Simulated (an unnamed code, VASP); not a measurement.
**BaTiO3: VASP beside the unnamed code**

The input INCAR:

```
SYSTEM = BaTiO3
PREC = Accurate
ENCUT = 1340
EDIFF = 1E-6
ISMEAR = -1
SIGMA = 0.02
LREAL = .FALSE.
LASPH = .TRUE.
NELM = 120
ALGO = Normal
ISIF = 2
LWAVE = .FALSE.
LCHARG = .FALSE.
GGA = PE
NBANDS = 28
GGA_COMPAT = .FALSE.
```

KPOINTS

```
Automatic mesh
0
G
  6 6 6
  0 0 0
```

POSCAR

```
BaTiO3
1.0
    2.7780863487      1.6039289013      2.3479795723
   -2.7780863487      1.6039289013      2.3479795723
    0.0000000000     -3.2078578026      2.3479795723
Ba Ti O
1 1 3
Direct
   -0.0017627534     -0.0017627534     -0.0017627534
    0.4871148670      0.4871148670      0.4871148670
    0.5096691229      0.5096691229      0.0145096407
    0.0145096407      0.5096691229      0.5096691229
    0.5096691229      0.0145096407      0.5096691229
```

Input for the unnamed code:

```yaml
crystal:
  lattice:
    - [2.7780863487, 1.6039289013, 2.3479795723]
    - [-2.7780863487, 1.6039289013, 2.3479795723]
    - [0.0, -3.2078578026, 2.3479795723]
  atoms:
    - { symbol: Ba, position: [-0.0017627534, -0.0017627534, -0.0017627534] }
    - { symbol: Ti, position: [0.487114867, 0.487114867, 0.487114867] }
    - { symbol: O, position: [0.5096691229, 0.5096691229, 0.0145096407] }
    - { symbol: O, position: [0.0145096407, 0.5096691229, 0.5096691229] }
    - { symbol: O, position: [0.5096691229, 0.0145096407, 0.5096691229] }
kpoints:
  mp_grid: { grid: [6, 6, 6] }
  band_path:
    path:
      - [0.0, 0.0, 0.0]
      - [0.5, 0.5, 0.5]
      - [0.5035661193, 0.4964338807, 0.5]
      - [0.5, -0.4964338807, 0.4964338807]
      - [0.5, 0.0, 0.0]
      - [0.4982169404, -0.4982169404, 0.0]
      - [0.5017830596, 0.0, 0.4982169404]
      - [0.049821694, -0.049821694, 0.0]
    npoints: 1
hamiltonian:
  xc: pbe
scf:
  occupations: { method: fermi_dirac, width: 0.02 }
  n_extra_bands: 5
output:
  forces: true
  stress: true
  eigenvalues: true
```

Change from the starting cell: epitaxial_xy strain -2.2%.

Alike in both runs: task single point; functional PBE; k mesh 6 × 6 × 6; occupations fermi-dirac, width 0.02 eV; no spin polarisation.

|  | VASP | unnamed code |
| --- | --- | --- |
| version | VASP 6.6.1 | unnamed code |
| potentials or method | VASP PAW PBE potentials, release 64 (Ba_sv, Ti_sv, O_h) | plane waves, PAW |
| plane-wave cutoff (eV) | 1340 | 420 |
| valence electrons in the cell | 40 | 40 |

```csv
,VASP,unnamed code,unnamed code less VASP
gap on the k mesh at the Fermi level (eV),2.26,2.31,+0.050
pressure (GPa),10.2,8.4,-1.76
"traceless stress, the component that is largest in VASP (GPa)",-5.23,-5.05,+0.179
rms of the force components (eV/Å),0.044,0.036,-0.0082
```

Atom by atom the forces differ by 0.015 eV/Å (rms over components).

Neither program's run includes spin-orbit coupling.

Time and hardware:

- unnamed code: 2.1 s of wall time on 4 threads of an Arm Neoverse V1, started by `dft run input.yaml --threads 4 --pin off --max-ram 5529MiB --backend cpu --events-out ev --progress --plain --runs-dir out`.

Each run was timed once on a host shared with other jobs, which can slow it. A time includes anything else that the run computed. The unnamed code was a development build. These times show the scale of the cost.
